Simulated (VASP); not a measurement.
Write the native input for VASP 6.6.1 that does the following.

```
Task                   : single point
Functional             : PBE
Potentials or basis    : VASP PAW PBE potentials, release 64 (Bi_d, Te)
Cutoff                 : 500 eV
k mesh                 : 4 × 4 × 4
Occupations            : gaussian, width 0.1 eV
Spin                   : no spin polarisation
Dipole correction      : no
Further INCAR settings : ALGO = Normal; EDIFF = 1e-06; NBANDS = 24
```

The structure of BiTe3 lies in POSCAR:

```
BiTe3
1.0
   -3.2459693822      3.2459693822      3.2459693822
    3.2459693822     -3.2459693822      3.2459693822
    3.2459693822      3.2459693822     -3.2459693822
Bi Te
1 3
Direct
    0.0000000000      0.0000000000      0.0000000000
    0.0000000000      0.5000000000      0.5000000000
    0.5000000000      0.0000000000      0.5000000000
    0.5000000000      0.5000000000      0.0000000000
```

The cell was generated, and may not be a known phase.

The input as run:

INCAR

```
SYSTEM = BiTe3
PREC = Accurate
ENCUT = 500
EDIFF = 1E-6
ISMEAR = 0
SIGMA = 0.1
LREAL = .False.
LASPH = .True.
NELM = 120
ALGO = Normal
ISIF = 2
LWAVE = .False.
LCHARG = .False.
GGA = PE
NBANDS = 24
GGA_COMPAT = .False.
```

KPOINTS

```
regular mesh
0
Gamma
  4 4 4
  0 0 0
```

Potentials or basis: VASP PAW PBE potentials, release 64 (Bi_d, Te).

Launch:

```console
$ cat potpaw_PBE.64/Bi_d/POTCAR potpaw_PBE.64/Te/POTCAR > POTCAR
$ mpirun -np 1 vasp_std > vasp.out
```

It gave:

```json
{
  "Pressure": "-0.7 GPa",
  "Band gap on the k mesh": "zero (an odd number of electrons rules out a gap without spin polarisation)"
}
```

Caveat: spin-orbit coupling is left out, which moves the levels of the heavy elements; an odd number of electrons without spin polarisation forces a metal; a magnetic or distorted state may lie lower.

Wall time 22 s on 1 thread of Intel Xeon 8481C (shared host), peak memory 0.25 GiB.
